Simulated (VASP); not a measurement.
# Pb (Im-3m) in VASP: further runs

Pb is run at these levels: PBEsol; tasks: single point, relaxation of cell and atoms.

Everything below comes from runs of VASP 6.6.1. Logs are shortened: lines on timing, memory, paths and dates and some standing lists are left out, and cuts for length are marked.

**1. The cell of the first run**

The structure is cubic, space group Im-3m (No. 229). The conventional cell has a = 3.895 Å, b = 3.895 Å, c = 3.895 Å, α = 90.00°, β = 90.00°, γ = 90.00°. Pb (site symmetry m-3m) has 14 Pb at 3.37 to 3.90 Å within 4.4 Å.

This isn't the form of Pb at room conditions, which is fcc.

**2. Single point, PBEsol**

Input file INCAR:

```
  PREC = Accurate
  ENCUT = 500
  EDIFF = 1E-6
  ISMEAR = 1
  SIGMA = 0.1
  LREAL = F
  LASPH = T
  NELM = 120
  ALGO = Normal
  ISIF = 2
  LWAVE = F
  LCHARG = F
  GGA = PS
  NBANDS = 13
  GGA_COMPAT = F
```

Input file KPOINTS:

```
Automatic mesh
0
Gamma
  7 7 7
```

Input file POSCAR:

```
Pb
1.0
   -1.9475086469      1.9475086469      1.9475086469
    1.9475086469     -1.9475086469      1.9475086469
    1.9475086469      1.9475086469     -1.9475086469
Pb
1
Direct
    0.0000000000      0.0000000000      0.0000000000
```

Potentials or basis: VASP PAW PBE potentials, release 64 (Pb_d).

Started as:

```console
cat potpaw_PBE.64/Pb_d/POTCAR > POTCAR
mpirun -np 1 vasp_std > vasp.out
```

OUTCAR:

```text
PREC = Accurate
   ENCUT = 500
   EDIFF = 1E-6
   ISMEAR = 1
   LREAL = F
   LASPH = T
   NELM = 120
   ISIF = 2
   GGA = PS

 ion  position               nearest neighbor table
   1  0.000  0.000  0.000-

  LATTYP: Found a body centered cubic cell.
 ALAT       =     3.8950172938

  Lattice vectors:

 A1 = (  -1.9475086469,   1.9475086469,   1.9475086469)
 A2 = (   1.9475086469,  -1.9475086469,   1.9475086469)
 A3 = (   1.9475086469,   1.9475086469,  -1.9475086469)

Analysis of symmetry for initial positions (statically):
=====================================================================
 Subroutine PRICEL returns:
 Original cell was already a primitive cell.

 Routine SETGRP: Setting up the symmetry group for a
 body centered cubic supercell.

 Subroutine GETGRP returns: Found 48 space group operations
 (whereof 48 operations were pure point group operations)
 out of a pool of 48 trial point group operations.

The static configuration has the point symmetry O_h .

Analysis of symmetry for dynamics (positions and initial velocities):
=====================================================================
 Subroutine PRICEL returns:
 Original cell was already a primitive cell.

 Routine SETGRP: Setting up the symmetry group for a
 body centered cubic supercell.

 Subroutine GETGRP returns: Found 48 space group operations
 (whereof 48 operations were pure point group operations)
 out of a pool of 48 trial point group operations.

The dynamic configuration has the point symmetry O_h .

 Subroutine INISYM returns: Found 48 space group operations
 (whereof 48 operations are pure point group operations),
 and found     1 'primitive' translations

----------------------------------------------------------------------------------------

                                     Primitive cell

  volume of cell :      29.5460

  direct lattice vectors                    reciprocal lattice vectors
    -1.947508647  1.947508647  1.947508647     0.000000000  0.256738270  0.256738270
     1.947508647 -1.947508647  1.947508647     0.256738270  0.000000000  0.256738270
     1.947508647  1.947508647 -1.947508647     0.256738270  0.256738270  0.000000000

  length of vectors
     3.373183925  3.373183925  3.373183925     0.363082743  0.363082743  0.363082743

  position of ions in fractional coordinates (direct lattice)
     0.000000000  0.000000000  0.000000000

  ion indices of the primitive-cell ions
   primitive index   ion index
                 1           1

----------------------------------------------------------------------------------------

 KPOINTS: Automatic mesh

Automatic generation of k-mesh.
 Grid dimensions read from file:
 generate k-points for:    7    7    7

 Generating k-lattice:

  Cartesian coordinates                     Fractional coordinates (reciprocal lattice)
     0.000000000  0.036676896  0.036676896     0.142857143  0.000000000  0.000000000
     0.036676896  0.000000000  0.036676896     0.000000000  0.142857143  0.000000000
     0.036676896  0.036676896  0.000000000     0.000000000  0.000000000  0.142857143

  Length of vectors
     0.051868963  0.051868963  0.051868963

  Shift w.r.t. Gamma in fractional coordinates (k-lattice)
     0.000000000  0.000000000  0.000000000

 Subroutine IBZKPT returns following result:
 ===========================================

 Found     20 irreducible k-points:

 Following reciprocal coordinates:
            Coordinates               Weight
  0.000000  0.000000  0.000000      1.000000
  0.142857  0.000000  0.000000     12.000000
  0.285714  0.000000  0.000000     12.000000
  0.428571  0.000000  0.000000     12.000000
  0.142857  0.142857  0.000000     24.000000
  0.285714  0.142857  0.000000     48.000000
[... 12 lines left out ...]
 -0.428571 -0.428571  0.285714      8.000000
 -0.428571  0.428571  0.428571      6.000000
   k-points           NKPTS =     20   k-points in BZ     NKDIM =     20   number of bands    NBANDS=     13
   number of dos      NEDOS =    301   number of ions     NIONS =      1
   total plane-waves  NPLWV =  21952
   dimension x,y,z NGX =    28 NGY =   28 NGZ =   28
   dimension x,y,z NGXF=    56 NGYF=   56 NGZF=   56
   ions per type =               1
   NGX,Y,Z   is equivalent  to a cutoff of  13.80, 13.80, 13.80 a.u.
   NGXF,Y,Z  is equivalent  to a cutoff of  27.60, 27.60, 27.60 a.u.
 SYSTEM =  unknown system
   PREC   = accura    normal or accurate (medium, high low for compatibility)
   ISTART =      0    job   : 0-new  1-cont  2-samecut
   ICHARG =      2    charge: 1-file 2-atom 10-const
   ISPIN  =      1    spin polarized calculation?
   LNONCOLLINEAR =      F non collinear calculations
   LSORBIT =      F    spin-orbit coupling
   LASPH  =      T    aspherical Exc in radial PAW
   ENCUT  =  500.0 eV  36.75 Ry    6.06 a.u.   6.15  6.15  6.15*2*pi/ulx,y,z
   NELM   =    120;   NELMIN=  2; NELMDL= -5     # of ELM steps
   EDIFF  = 0.1E-05   stopping-criterion for ELM
   LREAL  =      F    real-space projection
   EDIFFG = 0.1E-04   stopping-criterion for IOM
   NSW    =      0    number of steps for IOM
   IBRION =     -1    ionic relax: 0-MD 1-quasi-New 2-CG
   NFREE  =      0    steps in history (QN), initial steepest desc. (CG)
   ISIF   =      2    stress and relaxation
   ISYM   =      2    0-nonsym 1-usesym 2-fastsym
   POTIM  = 0.5000    time-step for ionic-motion
   TEBEG  =    0.0;   TEEND  =   0.0 temperature during run
   PSTRESS=    0.0 pullay stress
   NELECT =      14.0000    total number of electrons
   NUPDOWN=      -1.0000    fix difference up-down
   EMIN   =  10.00;   EMAX   =-10.00  energy-range for DOS
   EFERMI =   0.00;   METHOD = LEGACY
   ISMEAR =     1;   SIGMA  =   0.10  broadening in eV -4-tet -1-fermi 0-gaus
   EFERMI_NEDOS =   21; number of points for ismear=-14 and -15
   IALGO  =     38    algorithm
   IMIX   =      4    mixing-type and parameters
     AMIX     =   0.40;   BMIX     =  1.00
     AMIX_MAG =   1.60;   BMIX_MAG =  1.00
  volume/ion in A,a.u.               =      29.55       199.39
  Fermi-wavevector in a.u.,A,eV,Ry     =   1.276296  2.411850 22.162963  1.628932
  Thomas-Fermi vector in A             =   2.408960
   LORBIT       =      0    0 simple, 1 ext, 2 COOP (PROOUT), +10 PAW based schemes
   GGA     = PS    functional components
   LHFCALC =     F    Hartree Fock is set to
   AEXX    =    0.0000 exact exchange contribution
   IVDW    =     0    specifies the selected vdW correction
   LEPSILON=     F    determine dielectric tensor
   LRPA    =     F    only Hartree local field effects (RPA)
 non-spin polarized calculation
 Methfessel and Paxton  Order N= 1 SIGMA  =   0.10
  energy-cutoff  :      500.00
  volume of cell :       29.55
 maximum number of plane-waves:       767
 NGX is ok and might be reduce to    28

 number of electron      14.0000001 magnetization

 Free energy of the ion-electron system (eV)
  ---------------------------------------------------
  ext. energy  EPLUGINS =         0.00000000
  ---------------------------------------------------
  free energy    TOTEN  =        -3.99041133 eV

  energy without entropy =       -3.98976049  energy(sigma->0) =       -3.99019438

 E-fermi :   7.5025     XC(G=0): -10.4701

 val. band max:        7.4711425611   @ k =   0.2857   0.0000   0.0000
 cond. band min:       7.7501982051   @ k =  -0.2857   0.2857   0.1429
 fundamental gap:      0.2790556441
 Fermi energy:         7.5025136111

 k-point     1 :       0.0000    0.0000    0.0000
  band No.  band energies     occupation
      1      -9.6822      2.00000
      2      -9.6822      2.00000
      3      -9.6822      2.00000
      4      -9.4227      2.00000
      5      -9.4227      2.00000
      6      -4.5574      2.00000
      7      15.2680      0.00000
      8      15.2680      0.00000
      9      15.2680      0.00000
     10      18.5421      0.00000
     11      18.5421      0.00000
     12      18.5421      0.00000
     13      19.6624      0.00000

 k-point     2 :       0.1429    0.0000    0.0000
  band No.  band energies     occupation
      1      -9.6999      2.00000
      2      -9.6634      2.00000
      3      -9.6060      2.00000
      4      -9.4410      2.00000
      5      -9.4241      2.00000
      6      -4.1296      2.00000
      7      11.9593      0.00000
      8      14.0345      0.00000
      9      14.6715      0.00000
     10      16.9919      0.00000
     11      17.8119      0.00000
     12      18.4666      0.00000
     13      20.9157      0.00000

 k-point     3 :       0.2857    0.0000    0.0000
  band No.  band energies     occupation
      1      -9.7395      2.00000
      2      -9.6539      2.00000
      3      -9.4584      2.00000
      4      -9.4297      2.00000
      5      -9.4272      2.00000
      6      -2.8570      2.00000
      7       7.4711      1.50311
      8      12.1929      0.00000
      9      13.4908      0.00000
     10      15.7465      0.00000
     11      16.9645      0.00000
     12      19.5077      0.00000
     13      21.4877      0.00000

 k-point     4 :       0.4286    0.0000    0.0000
  band No.  band energies     occupation
      1      -9.7711      2.00000
      2      -9.6831      2.00000
      3      -9.4428      2.00000
      4      -9.4293      2.00000
      5      -9.2827      2.00000
      6      -1.0138      2.00000
      7       3.9177      2.00000
      8      11.0800      0.00000
      9      12.7277      0.00000
     10      15.1792      0.00000
     11      16.5282      0.00000
     12      21.1906      0.00000
     13      22.0756      0.00000

 k-point     5 :       0.1429    0.1429    0.0000
  band No.  band energies     occupation
      1      -9.7068      2.00000
      2      -9.6570      2.00000
      3      -9.4905      2.00000
      4      -9.4628      2.00000
      5      -9.4267      2.00000
      6      -3.2773      2.00000
      7       9.1339     -0.00000
      8      11.4879      0.00000
      9      13.3500      0.00000
     10      17.3373      0.00000
     11      17.5913      0.00000
     12      19.3969      0.00000
     13      21.4716      0.00000
[... 193 lines left out ...]
 k-point    18 :      -0.4286    0.4286    0.2857
  band No.  band energies     occupation
      1      -9.6689      2.00000
      2      -9.6155      2.00000
      3      -9.4899      2.00000
      4      -9.4129      2.00000
      5      -9.3086      2.00000
      6       0.3908      2.00000
      7       5.5784      2.00000
      8       8.2624     -0.00000
      9       9.1432     -0.00000
     10      13.6493      0.00000
     11      16.2208      0.00000
     12      21.3584      0.00000
     13      21.5303      0.00000

 k-point    19 :      -0.4286   -0.4286    0.2857
  band No.  band energies     occupation
      1      -9.6794      2.00000
      2      -9.6794      2.00000
      3      -9.4592      2.00000
      4      -9.3198      2.00000
      5      -9.3198      2.00000
      6       1.2527      2.00000
      7       6.1119      2.00000
      8       6.1119      2.00000
      9       9.6098      0.00000
     10      13.8894      0.00000
     11      13.8894      0.00000
     12      21.0451      0.00000
     13      24.6112      0.00000

 k-point    20 :      -0.4286    0.4286    0.4286
  band No.  band energies     occupation
      1      -9.7313      2.00000
      2      -9.7151      2.00000
      3      -9.3275      2.00000
      4      -9.3275      2.00000
      5      -9.3196      2.00000
      6       1.7627      2.00000
      7       6.8632      2.00000
      8       7.2495      2.00202
      9       7.2495      2.00202
     10      12.1398      0.00000
     11      13.2350      0.00000
     12      23.6658      0.00000
     13      25.8277      0.00000

------------------------ aborting loop because EDIFF is reached ----------------------------------------

  FORCE on cell =-STRESS in cart. coord.  units (eV):
  Direction    XX          YY          ZZ          XY          YZ          ZX
  --------------------------------------------------------------------------------------
  -------------------------------------------------------------------------------------
  Total       -0.0156952     -0.0156952     -0.0156952      0.0000000      0.0000000     -0.0000000
  in kB       -0.8510971     -0.8510971     -0.8510971      0.0000000      0.0000000     -0.0000000
  external PRESSURE =      -0.8510971 kB  Pullay stress =       0.0000000 kB

 VOLUME and BASIS-vectors are now :
 -----------------------------------------------------------------------------
  energy-cutoff  :      500.00
  volume of cell :       29.55
      direct lattice vectors                 reciprocal lattice vectors
    -1.947508647  1.947508647  1.947508647     0.000000000  0.256738270  0.256738270
     1.947508647 -1.947508647  1.947508647     0.256738270  0.000000000  0.256738270
     1.947508647  1.947508647 -1.947508647     0.256738270  0.256738270  0.000000000

 POSITION                                       TOTAL-FORCE (eV/Angst)
 -----------------------------------------------------------------------------------
      0.00000      0.00000      0.00000         0.000000      0.000000      0.000000
 -----------------------------------------------------------------------------------
    total drift:                               -0.000000     -0.000000     -0.000000

  FREE ENERGIE OF THE ION-ELECTRON SYSTEM (eV)
  ---------------------------------------------------
  free  energy   TOTEN  =        -3.9904113273 eV

  energy  without entropy=       -3.9897604866  energy(sigma->0) =       -3.99019438
```

Wall time 7 s (1 thread of Intel Xeon Platinum 8375C at 2.90GHz (Ice Lake), shared host); peak memory 0.15 GiB.

Results:

```
Free energy            : -3.9904 eV
Pressure               : -0.1 GPa
Band gap on the k mesh : zero (bands 7 and 8 overlap by 9.64 eV)
```

Levels at points of the mesh, in eV from the Fermi level:
```csv
k point,band 5,band 6,band 7,band 8,band 9,band 10
"(0.00, 0.00, 0.00)",-16.93,-12.06,7.77,7.77,7.77,11.04
```

Caveat: the PAW data sets were made with another functional, which shifts forces and pressure a little; spin-orbit coupling is left out, which moves the levels of the heavy elements.

**3. Relaxation of cell and atoms, PBEsol**

This run uses another cell than the first one, of 30.35 Å³/atom.

Input file INCAR:

```
SYSTEM = Pb
ALGO = Normal ; EDIFF = 1E-7
EDIFFG = -0.03 ; ENCUT = 500
GGA = PS ; GGA_COMPAT = .FALSE.
IBRION = 2 ; ISIF = 3
ISMEAR = 1 ; LASPH = .TRUE.
LCHARG = .FALSE. ; LREAL = .FALSE.
LWAVE = .FALSE. ; NELM = 120
NELMIN = 4 ; NSW = 50
PREC = Accurate ; SIGMA = 0.1
```

Input file KPOINTS:

```
k-points
0
G
  7 7 7
  0 0 0
```

Input file POSCAR:

```
Pb
1.0
   -1.9650000000      1.9650000000      1.9650000000
    1.9650000000     -1.9650000000      1.9650000000
    1.9650000000      1.9650000000     -1.9650000000
Pb
1
Direct
    0.0000000000      0.0000000000      0.0000000000
```

Potentials or basis: VASP PAW PBE potentials, release 64 (Pb_d).

Started as:

```console
cat potpaw_PBE.64/Pb_d/POTCAR > POTCAR
mpirun -np 1 vasp_std > vasp.out
```

It took 16 s on 1 thread of Intel Xeon Platinum 8375C at 2.90GHz (Ice Lake), shared host; peak memory 0.16 GiB.

The run converged. Its results:

| Property | Result |
| --- | --- |
| Free energy | -3.9908 eV |
| Relaxed volume | 29.50 Å³/atom |
| Relaxed cell | a = 3.372 Å, b = 3.372 Å, c = 3.372 Å, α = 109.47°, β = 109.47°, γ = 109.47° |
| Space group after relaxing (to 0.1 Å) | Im-3m (No. 229) |
| Energy gained by relaxing | 3.7 meV/atom |
| Ionic steps | 3 |
| Pressure after relaxing | 0.0 GPa |
| Band gap on the k mesh | zero (bands 7 and 8 overlap by 9.66 eV) |

Step by step:
| step | energy change (eV) | largest force (eV/Å) | pressure (GPa) | volume (Å³) |
| --- | --- | --- | --- | --- |
| 1 | 0.0000 | 0.0000 | -1.36 | 30.35 |
| 2 | -0.0033 | 0.0000 | 0.49 | 29.23 |
| 3 | -0.0037 | 0.0000 | 0.00 | 29.50 |

Final structure:
```
CELL_PARAMETERS angstrom
-1.94656 1.94656 1.94656
1.94656 -1.94656 1.94656
1.94656 1.94656 -1.94656
ATOMIC_POSITIONS crystal
Pb 0.00000 0.00000 0.00000
```

Levels at points of the mesh, in eV from the Fermi level:
```csv
k point,band 4,band 5,band 6,band 7,band 8,band 9,band 10,band 11
"(0.00, 0.00, 0.00)",-16.93,-16.93,-12.07,7.78,7.78,7.78,11.04,11.04
```

Caveat: the PAW data sets were made with another functional, which shifts forces and pressure a little; spin-orbit coupling is left out, which moves the levels of the heavy elements.

**4. Relaxation of cell and atoms, PBEsol, target pressure 5 GPa, at which the enthalpy is minimised**

This run uses another cell than the first one, of 30.35 Å³/atom.

Input file INCAR:

```
  PREC = Accurate
  ENCUT = 500
  EDIFF = 1E-7
  ISMEAR = 1
  SIGMA = 0.1
  LREAL = False
  LASPH = True
  NELM = 120
  ALGO = Normal
  ISIF = 3
  LWAVE = False
  LCHARG = False
  GGA = PS
  IBRION = 2
  NSW = 50
  EDIFFG = -0.03
  PSTRESS = 50.0
  GGA_COMPAT = False
  NELMIN = 4
```

Input file KPOINTS:

```
regular mesh
0
Gamma
  7 7 7
```

POSCAR is that of step 3.

Started as:

```console
cat potpaw_PBE.64/Pb_d/POTCAR > POTCAR
mpirun -np 1 vasp_std > vasp.out
```

Run time: 18 s. Hardware: 1 thread of Intel Xeon Platinum 8375C at 2.90GHz (Ice Lake), shared host; peak memory 0.16 GiB.

It converged, with:

```
Free energy                                                : -3.9588 eV
Relaxed volume                                             : 27.26 Å³/atom
Relaxed cell                                               : a = 3.284 Å, b = 3.284 Å, c = 3.284 Å, α = 109.47°, β = 109.47°, γ = 109.47°
Space group after relaxing (to 0.1 Å)                      : Im-3m (No. 229)
Energy change on relaxing (the run minimises the enthalpy) : +28.3 meV/atom
Ionic steps                                                : 3
Pressure after relaxing                                    : 4.9 GPa
Band gap on the k mesh                                     : zero (bands 7 and 8 overlap by 10.61 eV)
```

The path:
```
step  energy change (eV)  largest force (eV/Å)  pressure (GPa)  volume (Å³)
   1              0.0000                0.0000           -1.36        30.35
   2              0.1221                0.0000           11.29        25.36
   3              0.0283                0.0000            4.94        27.26
```

Final structure:
```cif
data_structure
_symmetry_space_group_name_H-M 'P 1'
_symmetry_Int_Tables_number 1
_cell_length_a 3.2837
_cell_length_b 3.2837
_cell_length_c 3.2837
_cell_angle_alpha 109.471
_cell_angle_beta 109.471
_cell_angle_gamma 109.471
_cell_volume 27.26
loop_
_atom_site_label
_atom_site_type_symbol
_atom_site_fract_x
_atom_site_fract_y
_atom_site_fract_z
_atom_site_occupancy
Pb1 Pb 0.00000 0.00000 0.00000 1
```

Levels at points of the mesh, in eV from the Fermi level:
| k point | band 5 | band 6 | band 7 | band 8 | band 9 | band 10 |
| --- | --- | --- | --- | --- | --- | --- |
| (0.00, 0.00, 0.00) | -17.06 | -12.77 | 8.43 | 8.43 | 8.43 | 11.03 |

Caveat: the cell is relaxed towards a set pressure, so the run minimises the enthalpy, not the energy; the PAW data sets were made with another functional, which shifts forces and pressure a little; spin-orbit coupling is left out, which moves the levels of the heavy elements.

**5. Summary**

| task | cell | gap on the mesh (eV) | pressure (GPa) |
| --- | --- | --- | --- |
| single point | a = 3.373 Å, angles 109.5°, 1 atom | none | -0.1 |
| relaxation of cell and atoms | relaxed from a = 3.403 Å, angles 109.5°, 1 atom | none | 0.0 |
| relaxation of cell and atoms | relaxed to 5 GPa from a = 3.403 Å, angles 109.5°, 1 atom | none | 4.9 |

Alike in all rows: level PBEsol; potentials or basis VASP PAW PBE potentials, release 64 (Pb_d); no spin polarisation; k mesh 7 × 7 × 7; cutoff (eV) 500; smearing methfessel-paxton 0.1 eV.

Caveats: the PAW data sets were made with another functional, which shifts forces and pressure a little; spin-orbit coupling is left out, which moves the levels of the heavy elements; the cell is relaxed towards a set pressure, so the run minimises the enthalpy, not the energy (at least some runs).

Absolute energies hang on the potentials; compare differences alone.

The gap in the log of VASP goes by the Fermi energy; the results here count the filled bands.